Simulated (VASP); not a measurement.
Here is a VASP 6.6.1 calculation.

The input INCAR:

```
ALGO = Normal
EDIFF = 1E-6
ENCUT = 1330
GGA = PS
GGA_COMPAT = False
ISIF = 2
ISMEAR = -1
LASPH = True
LCHARG = False
LREAL = False
LWAVE = False
NBANDS = 12
NELM = 120
PREC = Accurate
SIGMA = 0.01
```

KPOINTS

```
k-points
0
Gamma
  1 1 1
```

Contents of POSCAR:

```
N
1.0
    9.0000000000      0.0000000000      0.0000000000
    0.0000000000      9.2000000000      0.0000000000
    0.0000000000      0.0000000000     10.1000000000
N
2
Direct
    0.5000000000      0.5000000000      0.4455471194
    0.5000000000      0.5000000000      0.5544528806
```

Potentials or basis: VASP PAW PBE potentials, release 64 (N_h).

Command:

```console
$ cat potpaw_PBE.64/N_h/POTCAR > POTCAR
$ mpirun -np 1 vasp_gam > vasp.out
```

(1) Predict the largest force.

Results:

(1) 0.186 eV/Å.

Caveat: the PAW data sets were made with another functional, which shifts forces and pressure a little.

Time and hardware: the PBEsol single point behind this (2 atoms in its input) took 1.7 min (wall time) on one MPI rank of Intel Xeon 6975P-C (Granite Rapids). The host was shared, so the time is rough.
